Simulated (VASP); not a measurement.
Input of a VASP 6.6.1 run:

File INCAR:

```
SYSTEM = Zr
  ALGO = Fast
  EDIFF = 1E-6
  ENCUT = 520
  GGA = PS
  ISIF = 2
  ISMEAR = 0
  LASPH = .True.
  LCHARG = .False.
  LREAL = .False.
  LWAVE = .False.
  NBANDS = 19
  NELM = 80
  PREC = Accurate
  SIGMA = 0.15
```

The input KPOINTS:

```
k-points
0
Gamma
  18 18 10
  0 0 0
```

File POSCAR:

```
Zr
1.0
    3.2319982225      0.0000000000      0.0000000000
   -1.6159991112      2.8969573055      0.0000000000
    0.0000000000      0.0000000000      5.1470000000
Zr
2
Direct
    0.3333333333      0.6666666667      0.2500000000
    0.6666666667      0.3333333333      0.7500000000
```

Potentials or basis: VASP PAW PBE potentials, release 64 (Zr_sv).

Run with:

```sh
$ cat potpaw_PBE.64/Zr_sv/POTCAR > POTCAR
$ mpirun -np 1 vasp_std > vasp.out
```

Task: What does it give for the largest force?

Result: 0.056 eV/Å.

Task: What does it give for the pressure?

Result: -6.0 GPa.

Task: Predict the band gap on the k mesh.

Result: Zero (bands 12 and 13 overlap by 1.37 eV).

Forces in eV/Å, atoms in the order of the input:
```
Zr   0.000  0.056  0.000
Zr   0.000 -0.056  0.000
```

Caveat: the cell differs from its parent crystal (strain +0.0350 x Voigt [0, 1, 0, 0, 0, 0]); the cell stands under tension; the PAW data sets were made with another functional, which shifts forces and pressure a little.

Timing: the PBEsol single point behind this (2 atoms in its input) took 26 min of wall time on one MPI rank of Intel Xeon 8259CL. The host was shared with other jobs, which can slow a run.
